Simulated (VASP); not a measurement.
# InSb2As3 (P4/mmm) in VASP: further runs, part 2 of 2

VASP 6.6.1.

### Step 3. Relaxation of cell and atoms, PBE

This run uses another cell than the first one, of 27.35 Å³/atom.

INCAR reads:

```
PREC = Accurate ; ENCUT = 600
EDIFF = 1E-6 ; ISMEAR = 0
SIGMA = 0.1 ; LREAL = False
LASPH = True ; NELM = 100
ALGO = Normal ; ISIF = 3
LWAVE = False ; LCHARG = False
GGA = PE ; IBRION = 2
NSW = 100 ; EDIFFG = -0.01
```

KPOINTS reads:

```
Automatic mesh
0
Gamma
  10 10 4
```

POSCAR reads:

```
InSb2As3
1.0
    3.9055311672      0.0000000000      0.0000000000
    0.0000000000      3.9055311672      0.0000000000
    0.0000000000      0.0000000000     10.7593028454
In Sb As
1 2 3
Direct
    0.0000000000      0.0000000000      0.0000000000
    0.0000000000      0.0000000000      0.2807381254
    0.0000000000      0.0000000000      0.7192618746
    0.5000000000      0.0000000000      0.5000000000
    0.0000000000      0.5000000000      0.5000000000
    0.5000000000      0.5000000000      0.0000000000
```

Potentials or basis: VASP PAW PBE potentials, release 64 (In_d, Sb, As).

Run with:

```bash
$ cat potpaw_PBE.64/In_d/POTCAR potpaw_PBE.64/Sb/POTCAR potpaw_PBE.64/As/POTCAR > POTCAR
$ mpirun -np 1 vasp_std > vasp.out
```

OUTCAR:

```text
PREC = Accurate
   ENCUT = 600
   EDIFF = 1E-6
   ISMEAR = 0
   LREAL = False
   LASPH = True
   NELM = 100
   ISIF = 3
   GGA = PE
   IBRION = 2
   NSW = 100
   EDIFFG = -0.01

 ion  position               nearest neighbor table
   1  0.000  0.000  0.000-   6 2.76   6 2.76   6 2.76   6 2.76   2 3.02   3 3.02
   2  0.000  0.000  0.281-   1 3.02   4 3.06   5 3.06   5 3.06   4 3.06
   3  0.000  0.000  0.719-   1 3.02   4 3.06   5 3.06   5 3.06   4 3.06
   4  0.500  0.000  0.500-   5 2.76   5 2.76   5 2.76   5 2.76   2 3.06   3 3.06   2 3.06   3 3.06

   5  0.000  0.500  0.500-   4 2.76   4 2.76   4 2.76   4 2.76   3 3.06   3 3.06   2 3.06   2 3.06

   6  0.500  0.500  0.000-   1 2.76   1 2.76   1 2.76   1 2.76

  LATTYP: Found a simple tetragonal cell.
 ALAT       =     3.9055311672
 C/A-ratio  =     2.7548884863

  Lattice vectors:

 A1 = (   3.9055311672,   0.0000000000,   0.0000000000)
 A2 = (   0.0000000000,   3.9055311672,   0.0000000000)
 A3 = (   0.0000000000,   0.0000000000,  10.7593028454)

Analysis of symmetry for initial positions (statically):
=====================================================================
 Subroutine PRICEL returns:
 Original cell was already a primitive cell.

 Routine SETGRP: Setting up the symmetry group for a
 simple tetragonal supercell.

 Subroutine GETGRP returns: Found 16 space group operations
 (whereof 16 operations were pure point group operations)
 out of a pool of 16 trial point group operations.

The static configuration has the point symmetry D_4h.

Analysis of symmetry for dynamics (positions and initial velocities):
=====================================================================
 Subroutine PRICEL returns:
 Original cell was already a primitive cell.
[... 133 lines left out ...]
   IALGO  =     38    algorithm
   IMIX   =      4    mixing-type and parameters
     AMIX     =   0.40;   BMIX     =  1.00
     AMIX_MAG =   1.60;   BMIX_MAG =  1.00
  volume/ion in A,a.u.               =      27.35       184.58
  Fermi-wavevector in a.u.,A,eV,Ry     =   1.005282  1.899708 13.749938  1.010592
  Thomas-Fermi vector in A             =   2.137952
   LORBIT       =      0    0 simple, 1 ext, 2 COOP (PROOUT), +10 PAW based schemes
   GGA     = PE    functional components
   LHFCALC =     F    Hartree Fock is set to
   AEXX    =    0.0000 exact exchange contribution
   IVDW    =     0    specifies the selected vdW correction
   LEPSILON=     F    determine dielectric tensor
   LRPA    =     F    only Hartree local field effects (RPA)
 conjugate gradient relaxation of ions
 non-spin polarized calculation
 Gauss-broadening in eV      SIGMA  =   0.10
  energy-cutoff  :      600.00
  volume of cell :      164.11
 maximum number of plane-waves:      5500
 NGX is ok and might be reduce to    32

--------------------------------------- Ionic step        1  -------------------------------------------

 number of electron      37.9999996 magnetization

 Free energy of the ion-electron system (eV)
  ---------------------------------------------------
  ext. energy  EPLUGINS =         0.00000000
  ---------------------------------------------------
  free energy    TOTEN  =       -22.68719728 eV

  energy without entropy =      -22.66128052  energy(sigma->0) =      -22.67423890

------------------------ aborting loop because EDIFF is reached ----------------------------------------

  FORCE on cell =-STRESS in cart. coord.  units (eV):
  Direction    XX          YY          ZZ          XY          YZ          ZX
  --------------------------------------------------------------------------------------
  -------------------------------------------------------------------------------------
  Total        0.5692254      0.5692254     -0.9706405      0.0000000     -0.0000000     -0.0000000
  in kB        5.5571289      5.5571289     -9.4759916      0.0000000     -0.0000000     -0.0000000
  external PRESSURE =       0.5460888 kB  Pullay stress =       0.0000000 kB
[... 267 lines left out ...]
--------------------------------------- Ionic step        8  -------------------------------------------

 number of electron      38.0000005 magnetization

 Free energy of the ion-electron system (eV)
  ---------------------------------------------------
  ext. energy  EPLUGINS =         0.00000000
  ---------------------------------------------------
  free energy    TOTEN  =       -22.73071155 eV

  energy without entropy =      -22.71358906  energy(sigma->0) =      -22.72215031

 E-fermi :   5.1073     XC(G=0):  -9.3746

 val. band max:        5.0974211426   @ k =   0.3000   0.2000   0.0000
 cond. band min:       5.1111624110   @ k =   0.4000   0.3000   0.5000
 fundamental gap:      0.0137412684
 Fermi energy:         5.1072816352

 k-point     1 :       0.0000    0.0000    0.0000
  band No.  band energies     occupation
      1      -9.4373      2.00000
      2      -9.2442      2.00000
      3      -9.2256      2.00000
      4      -9.2108      2.00000
      5      -9.2108      2.00000
      6      -8.9044      2.00000
[... 613 lines left out ...]
     22       6.6017      0.00000
     23       6.8898      0.00000

 [... further k-points ...]
[... 5 lines left out ...]
  --------------------------------------------------------------------------------------
  -------------------------------------------------------------------------------------
  Total        0.0193406      0.0193406      0.0549826      0.0000000      0.0000000      0.0000000
  in kB        0.1862678      0.1862678      0.5295337      0.0000000      0.0000000      0.0000000
  external PRESSURE =       0.3006898 kB  Pullay stress =       0.0000000 kB
[... 21 lines left out ...]
  FREE ENERGIE OF THE ION-ELECTRON SYSTEM (eV)
  ---------------------------------------------------
  free  energy   TOTEN  =       -22.7307115516 eV

  energy  without entropy=      -22.7135890594  energy(sigma->0) =      -22.72215031

 reached required accuracy - stopping structural energy minimisation
```

It took 37 min on 1 thread of Intel Xeon 8259CL, shared host; peak memory 0.54 GiB.

Results:

```
Free energy                           : -22.7307 eV
Relaxed volume                        : 27.73 Å³/atom
Relaxed cell                          : a = 3.965 Å, b = 3.965 Å, c = 10.581 Å, α = 90.00°, β = 90.00°, γ = 90.00°
Space group after relaxing (to 0.1 Å) : P4/mmm (No. 123)
Energy gained by relaxing             : 7.3 meV/atom
Ionic steps                           : 8
Pressure after relaxing               : 0.0 GPa
Largest force after relaxing          : 0.007 eV/Å
Band gap on the k mesh                : zero (bands 19 and 20 overlap by 1.63 eV)
```

Forces in eV/Å, atoms in the order of the input:
```
In   0.000  0.000  0.000
Sb   0.000  0.000 -0.007
Sb   0.000  0.000  0.007
As   0.000  0.000  0.000
As   0.000  0.000  0.000
As   0.000  0.000  0.000
```

The path:
| step | energy change (eV) | largest force (eV/Å) | pressure (GPa) | volume (Å³) |
| --- | --- | --- | --- | --- |
| 1 | 0.0000 | 0.3411 | 0.05 | 164.11 |
| 2 | -0.0208 | 0.2742 | 0.13 | 164.33 |
| 3 | -0.0393 | 0.0721 | 0.38 | 164.72 |
| 4 | -0.0417 | 0.0729 | -0.25 | 167.00 |
| 5 | -0.0419 | 0.0719 | -0.11 | 166.46 |
| 6 | -0.0432 | 0.0273 | -0.03 | 166.40 |
| 7 | -0.0435 | 0.0090 | 0.03 | 166.36 |
| 8 | -0.0435 | 0.0074 | 0.03 | 166.36 |

Final structure:
```yaml
crystal:
  lattice:
    - [3.96518, 0.00000, 0.00000]
    - [0.00000, 3.96518, 0.00000]
    - [0.00000, 0.00000, 10.58073]
  atoms:
    - { symbol: In, position: [0.00000, 0.00000, 0.00000] }
    - { symbol: Sb, position: [0.00000, 0.00000, 0.28744] }
    - { symbol: Sb, position: [0.00000, 0.00000, 0.71256] }
    - { symbol: As, position: [0.50000, 0.00000, 0.50000] }
    - { symbol: As, position: [0.00000, 0.50000, 0.50000] }
    - { symbol: As, position: [0.50000, 0.50000, 0.00000] }
```

Levels at points of the mesh, in eV from the Fermi level:
```tsv
k point	band 17	band 18	band 19	band 20	band 21	band 22
(0.00, 0.00, 0.00)	-0.79	0.38	0.52	0.52	0.68	1.90
(0.50, 0.00, 0.00)	-0.99	-0.85	-0.18	0.51	1.12	1.60
(0.50, 0.50, 0.00)	-2.86	-1.60	-0.75	-0.75	-0.34	1.68
(0.00, 0.00, 0.50)	-0.96	0.38	0.70	0.70	0.81	1.74
(0.50, 0.00, 0.50)	-0.85	-0.18	0.29	0.51	0.73	0.99
(0.50, 0.50, 0.50)	-3.39	-1.11	-1.11	-0.31	0.72	1.03
```

Caveat: spin-orbit coupling is left out, which moves the levels of the heavy elements.

The gap in the log of VASP goes by the Fermi energy; the results here count the filled bands.